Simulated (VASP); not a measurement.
# NaAg2 (Fd-3m) in VASP: further runs

NaAg2 is run at these levels: LDA; tasks: single point, relaxation of cell and atoms.

Program: VASP 6.6.1. These are calculated values, not measurements. Logs are shortened: lines on timing, memory, paths and dates and some standing lists are left out, and cuts for length are marked.

## 1. The cell of the first run

The structure is cubic, space group Fd-3m (No. 227). The conventional cell has a = 7.441 Å, b = 7.441 Å, c = 7.441 Å, α = 90.00°, β = 90.00°, γ = 90.00°. Within 4.1 Å of Na (site symmetry -43m) lie 12 Ag at 3.08 Å and 4 Na at 3.22 Å. Within 3.5 Å of Ag (site symmetry -3m) lie 6 Ag at 2.63 Å and 6 Na at 3.08 Å.

## 2. Single point, LDA

INCAR reads:

```
ALGO = Normal ; EDIFF = 1E-6
ENCUT = 500 ; GGA_COMPAT = F
ISIF = 2 ; ISMEAR = 1
LASPH = T ; LCHARG = F
LREAL = F ; LWAVE = F
NBANDS = 38 ; NELM = 120
PREC = Accurate ; SIGMA = 0.05
```

KPOINTS reads:

```
k-points
0
Gamma
  5 5 5
```

POSCAR reads:

```
NaAg2
1.0
    0.0000000000      3.7204954296      3.7204954296
    3.7204954296      0.0000000000      3.7204954296
    3.7204954296      3.7204954296      0.0000000000
Na Ag
2 4
Direct
    0.0000000000      0.0000000000      0.0000000000
    0.2500000000      0.2500000000      0.2500000000
    0.6250000000      0.6250000000      0.6250000000
    0.1250000000      0.6250000000      0.6250000000
    0.6250000000      0.6250000000      0.1250000000
    0.6250000000      0.1250000000      0.6250000000
```

Potentials or basis: VASP PAW LDA potentials, release 64 (Na_pv, Ag).

Command:

```
$ cat potpaw_LDA.64/Na_pv/POTCAR potpaw_LDA.64/Ag/POTCAR > POTCAR
$ mpirun -np 1 vasp_std > vasp.out
```

OUTCAR:

```text
EDIFF = 1E-6
   ENCUT = 500
   ISIF = 2
   ISMEAR = 1
   LASPH = T
   LREAL = F
   NELM = 120
   PREC = Accurate

 ion  position               nearest neighbor table
   1  0.000  0.000  0.000-   3 3.08   5 3.08   6 3.08   3 3.08   4 3.08   5 3.08   3 3.08   4 3.08
                             6 3.08   4 3.08   5 3.08   6 3.08
   2  0.250  0.250  0.250-   4 3.08   5 3.08   6 3.08   3 3.08   4 3.08   6 3.08   3 3.08   4 3.08
                             5 3.08   3 3.08   5 3.08   6 3.08
   3  0.625  0.625  0.625-   4 2.63   5 2.63   6 2.63   5 2.63   6 2.63   4 2.63   1 3.08   2 3.08
                             1 3.08   2 3.08   1 3.08   2 3.08
   4  0.125  0.625  0.625-   3 2.63   5 2.63   6 2.63   3 2.63   5 2.63   6 2.63   2 3.08   1 3.08
                             1 3.08   2 3.08   2 3.08   1 3.08
   5  0.625  0.625  0.125-   3 2.63   3 2.63   4 2.63   6 2.63   6 2.63   4 2.63   1 3.08   2 3.08
                             1 3.08   2 3.08   1 3.08   2 3.08
   6  0.625  0.125  0.625-   3 2.63   5 2.63   3 2.63   4 2.63   5 2.63   4 2.63   2 3.08   1 3.08
                             2 3.08   2 3.08   1 3.08   1 3.08

  LATTYP: Found a face centered cubic cell.
 ALAT       =     7.4409908592

  Lattice vectors:

 A1 = (   0.0000000000,   3.7204954296,   3.7204954296)
 A2 = (   3.7204954296,   0.0000000000,   3.7204954296)
 A3 = (   3.7204954296,   3.7204954296,   0.0000000000)

Analysis of symmetry for initial positions (statically):
=====================================================================
 Subroutine PRICEL returns:
 Original cell was already a primitive cell.

 Routine SETGRP: Setting up the symmetry group for a
 face centered cubic supercell.

 Subroutine GETGRP returns: Found 48 space group operations
 (whereof 24 operations were pure point group operations)
 out of a pool of 48 trial point group operations.

The static configuration has the point symmetry T_d .
 The point group associated with its full space group is O_h .

Analysis of symmetry for dynamics (positions and initial velocities):
=====================================================================
 Subroutine PRICEL returns:
 Original cell was already a primitive cell.

 Routine SETGRP: Setting up the symmetry group for a
 face centered cubic supercell.

 Subroutine GETGRP returns: Found 48 space group operations
 (whereof 24 operations were pure point group operations)
 out of a pool of 48 trial point group operations.

The dynamic configuration has the point symmetry T_d .
[... 96 lines left out ...]
   NSW    =      0    number of steps for IOM
   IBRION =     -1    ionic relax: 0-MD 1-quasi-New 2-CG
   NFREE  =      0    steps in history (QN), initial steepest desc. (CG)
   ISIF   =      2    stress and relaxation
   ISYM   =      2    0-nonsym 1-usesym 2-fastsym
   POTIM  = 0.5000    time-step for ionic-motion
   TEBEG  =    0.0;   TEEND  =   0.0 temperature during run
   PSTRESS=    0.0 pullay stress
   NELECT =      58.0000    total number of electrons
   NUPDOWN=      -1.0000    fix difference up-down
   EMIN   =  10.00;   EMAX   =-10.00  energy-range for DOS
   EFERMI =   0.00;   METHOD = LEGACY
   ISMEAR =     1;   SIGMA  =   0.05  broadening in eV -4-tet -1-fermi 0-gaus
   EFERMI_NEDOS =   21; number of points for ismear=-14 and -15
   IALGO  =     38    algorithm
   IMIX   =      4    mixing-type and parameters
     AMIX     =   0.40;   BMIX     =  1.00
     AMIX_MAG =   1.60;   BMIX_MAG =  1.00
  volume/ion in A,a.u.               =      17.17       115.85
  Fermi-wavevector in a.u.,A,eV,Ry     =   1.351886  2.554694 24.865948  1.827596
  Thomas-Fermi vector in A             =   2.479271
   LORBIT       =      0    0 simple, 1 ext, 2 COOP (PROOUT), +10 PAW based schemes
   GGA     = CA    functional components
   LHFCALC =     F    Hartree Fock is set to
   AEXX    =    0.0000 exact exchange contribution
   IVDW    =     0    specifies the selected vdW correction
   LEPSILON=     F    determine dielectric tensor
   LRPA    =     F    only Hartree local field effects (RPA)
 non-spin polarized calculation
 Methfessel and Paxton  Order N= 1 SIGMA  =   0.05
  energy-cutoff  :      500.00
  volume of cell :      103.00
 maximum number of plane-waves:      2685
 NGX is ok and might be reduce to    40

 number of electron      58.0000021 magnetization

 Free energy of the ion-electron system (eV)
  ---------------------------------------------------
  ext. energy  EPLUGINS =         0.00000000
  ---------------------------------------------------
  free energy    TOTEN  =       -18.17705191 eV

  energy without entropy =      -18.17581095  energy(sigma->0) =      -18.17663826

 E-fermi :   6.9960     XC(G=0): -11.3621

 val. band max:        6.0468194120   @ k =   0.4000   0.2000   0.0000
 cond. band min:       6.9975179535   @ k =   0.4000   0.4000   0.0000
 fundamental gap:      0.9506985415
 Fermi energy:         6.9959823094

 k-point     1 :       0.0000    0.0000    0.0000
  band No.  band energies     occupation
      1     -17.4829      2.00000
      2     -17.4829      2.00000
      3     -17.4829      2.00000
      4     -17.4365      2.00000
      5     -17.4365      2.00000
      6     -17.4365      2.00000
[... 399 lines left out ...]
     37      15.1685      0.00000
     38      15.3598      0.00000

------------------------ aborting loop because EDIFF is reached ----------------------------------------

  FORCE on cell =-STRESS in cart. coord.  units (eV):
  Direction    XX          YY          ZZ          XY          YZ          ZX
  --------------------------------------------------------------------------------------
  -------------------------------------------------------------------------------------
  Total        6.4979807      6.4979807      6.4979807     -0.0000000     -0.0000000      0.0000000
  in kB      101.0780089    101.0780089    101.0780089     -0.0000000     -0.0000000      0.0000000
  external PRESSURE =     101.0780089 kB  Pullay stress =       0.0000000 kB

 VOLUME and BASIS-vectors are now :
 -----------------------------------------------------------------------------
  energy-cutoff  :      500.00
  volume of cell :      103.00
      direct lattice vectors                 reciprocal lattice vectors
     0.000000000  3.720495430  3.720495430    -0.134390704  0.134390704  0.134390704
     3.720495430  0.000000000  3.720495430     0.134390704 -0.134390704  0.134390704
     3.720495430  3.720495430  0.000000000     0.134390704  0.134390704 -0.134390704

 POSITION                                       TOTAL-FORCE (eV/Angst)
 -----------------------------------------------------------------------------------
      0.00000      0.00000      0.00000         0.000000      0.000000      0.000000
      1.86025      1.86025      1.86025        -0.000000     -0.000000     -0.000000
      4.65062      4.65062      4.65062        -0.000000     -0.000000     -0.000000
      4.65062      2.79037      2.79037        -0.000000     -0.000000     -0.000000
      2.79037      2.79037      4.65062        -0.000000     -0.000000      0.000000
      2.79037      4.65062      2.79037        -0.000000     -0.000000     -0.000000
 -----------------------------------------------------------------------------------
    total drift:                                0.000000      0.000000      0.000000

  FREE ENERGIE OF THE ION-ELECTRON SYSTEM (eV)
  ---------------------------------------------------
  free  energy   TOTEN  =       -18.1770519126 eV

  energy  without entropy=      -18.1758109492  energy(sigma->0) =      -18.17663826
```

Run time: 39 s. Hardware: 1 thread of Intel Xeon 8481C, shared host; peak memory 0.21 GiB.

Results:

```yaml
Free_energy: -18.1771 eV
Pressure: 10.1 GPa
Band_gap_on_the_k_mesh: zero (bands 29 and 30 overlap by 1.71 eV)
```

Caveat: the cell stands under pressure.

## 3. Relaxation of cell and atoms, LDA, target pressure 10 GPa, at which the enthalpy is minimised

This run uses another cell than the first one, of 20.72 Å³/atom.

INCAR reads:

```
PREC     = Accurate       # precision mode
ENCUT    = 500            # plane-wave cutoff, eV
EDIFF    = 1E-7           # SCF threshold, eV
ISMEAR   = 1              # smearing method
SIGMA    = 0.05           # smearing width, eV
LREAL    = False          # projectors in reciprocal space
LASPH    = True           # aspherical terms in the spheres
NELM     = 120            # most SCF steps
ALGO     = Normal         # electronic algorithm
ISIF     = 3              # what is computed and relaxed
LWAVE    = False          # write WAVECAR
LCHARG   = False          # write CHGCAR
GGA      = CA             # functional
IBRION   = 2              # ionic algorithm
NSW      = 80             # ionic steps
EDIFFG   = -0.02          # ionic threshold
PSTRESS  = 100.0        
GGA_COMPAT= False        
NELMIN   = 4
```

KPOINTS reads:

```
regular mesh
0
Gamma
  5 5 5
```

Changes to POSCAR since step 2:

```diff
@@ -2,5 +2,5 @@
 1.0
-    0.0000000000      3.7204954296      3.7204954296
-    3.7204954296      0.0000000000      3.7204954296
-    3.7204954296      3.7204954296      0.0000000000
+    0.0000000000      3.9615000000      3.9615000000
+    3.9615000000      0.0000000000      3.9615000000
+    3.9615000000      3.9615000000      0.0000000000
 Na Ag
```

Potentials or basis: VASP PAW LDA potentials, release 64 (Na_pv, Ag).

Command:

```
$ cat potpaw_LDA.64/Na_pv/POTCAR potpaw_LDA.64/Ag/POTCAR > POTCAR
$ mpirun -np 1 vasp_std > vasp.out
```

It took 2.5 min on 1 thread of Intel Xeon 8481C, shared host; peak memory 0.23 GiB.

Results (log left out):

```yaml
Free_energy: -18.1982 eV
Relaxed_volume: 17.20 Å³/atom
Relaxed_cell: a = 5.265 Å, b = 5.265 Å, c = 5.265 Å, α = 60.00°, β = 60.00°, γ = 60.00°
Space_group_after_relaxing_to_0.1_Å: Fd-3m (No. 227)
Energy_change_on_relaxing_the_run_minimises_the_enthalpy: +30.2 meV/atom
Ionic_steps: 3
Pressure_after_relaxing: 9.8 GPa
Band_gap_on_the_k_mesh: zero (bands 29 and 30 overlap by 1.71 eV)
```

Step by step:
```
step  energy change (eV)  largest force (eV/Å)  pressure (GPa)  volume (Å³)
   1              0.0000                0.0000           -4.40       124.34
   2              1.1409                0.0000           23.85        93.74
   3              0.1814                0.0000            9.84       103.20
```

Final structure:
```
Na Ag
1.0
     0.00000    3.72291    3.72291
     3.72291    0.00000    3.72291
     3.72291    3.72291    0.00000
Na Ag
2 4
Direct
  0.00000 0.00000 0.00000
  0.25000 0.25000 0.25000
  0.62500 0.62500 0.62500
  0.12500 0.62500 0.62500
  0.62500 0.62500 0.12500
  0.62500 0.12500 0.62500
```

Levels at points of the mesh, in eV from the Fermi level:
```tsv
k point	band 24	band 25	band 26	band 27	band 28	band 29	band 30	band 31	band 32	band 33
(0.00, 0.00, 0.00)	-4.31	-3.04	-3.04	-3.04	0.01	0.63	0.63	0.63	2.96	2.96
```

Caveat: the cell is relaxed towards a set pressure, so the run minimises the enthalpy, not the energy; the volume moved by over 15 % at a fixed basis, so the end points are rough. Zero-point motion and thermal expansion aren't in these numbers.

The gap in the log of VASP goes by the Fermi energy; the results here count the filled bands.